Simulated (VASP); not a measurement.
Wanted: the native input for a VASP 6.6.1 run.

| Item | Value |
| --- | --- |
| Task | single point |
| Functional | PBE |
| Potentials or basis | VASP PAW PBE potentials, release 64 (Fe) |
| Cutoff | 600 eV |
| k mesh | 18 × 18 × 18 |
| Occupations | fermi-dirac, width 0.05 eV |
| Spin | collinear spin, antiferromagnetic start |
| Starting moments | [1.195, -1.195] μB |
| Dipole correction | no |
| Further INCAR settings | ALGO = Normal; EDIFF = 1e-06; NBANDS = 19 |

The structure of Fe lies in POSCAR:

```
Fe
1.0
    2.7915030892      0.0000000000      0.0000000000
    0.0000000000      2.7915030892      0.0000000000
    0.0000000000      0.0000000000      2.7915030892
Fe
2
Direct
    0.0000000000      0.0000000000      0.0000000000
    0.5000000000      0.5000000000      0.5000000000
```

One way to write it, as run:

INCAR

```
SYSTEM = Fe
ALGO     = Normal         ! electronic algorithm
EDIFF    = 1E-6           ! SCF threshold, eV
ENCUT    = 600            ! plane-wave cutoff, eV
GGA      = PE             ! functional
GGA_COMPAT= .False.      
ISIF     = 2              ! what is computed and relaxed
ISMEAR   = -1             ! smearing method
ISPIN    = 2              ! spin polarisation
LASPH    = .True.         ! aspherical terms in the spheres
LCHARG   = .False.        ! write CHGCAR
LMAXMIX  = 4              ! l up to which the mixer works
LORBIT   = 11             ! projections on sites
LREAL    = .False.        ! projectors in reciprocal space
LWAVE    = .False.        ! write WAVECAR
MAGMOM   = 1.195 -1.195   ! initial moments
NBANDS   = 19             ! bands
NELM     = 200            ! most SCF steps
PREC     = Accurate       ! precision mode
SIGMA    = 0.05           ! smearing width, eV
```

KPOINTS

```
k-points
0
Gamma
  18 18 18
  0 0 0
```

Potentials or basis: VASP PAW PBE potentials, release 64 (Fe).

Command:

```sh
$ cat potpaw_PBE.64/Fe/POTCAR > POTCAR
$ mpirun -np 1 vasp_std > vasp.out
```

Results of the run:

The pressure is 0.0 GPa. The band gap on the k mesh is zero (filled and empty bands overlap). The net moment is 0.00 μB per cell and the site moments are Fe +1.26, -1.26 μB. The valence electrons inside the program's atomic spheres are Fe 7.36.

Caveat: the antiferromagnetic order is the one typed at the start, and another may lie lower.

Run time: 3.5 min on 1 thread of Oxide Virtual Turin-like Processor, with other jobs on the host, peak memory 0.23 GiB.
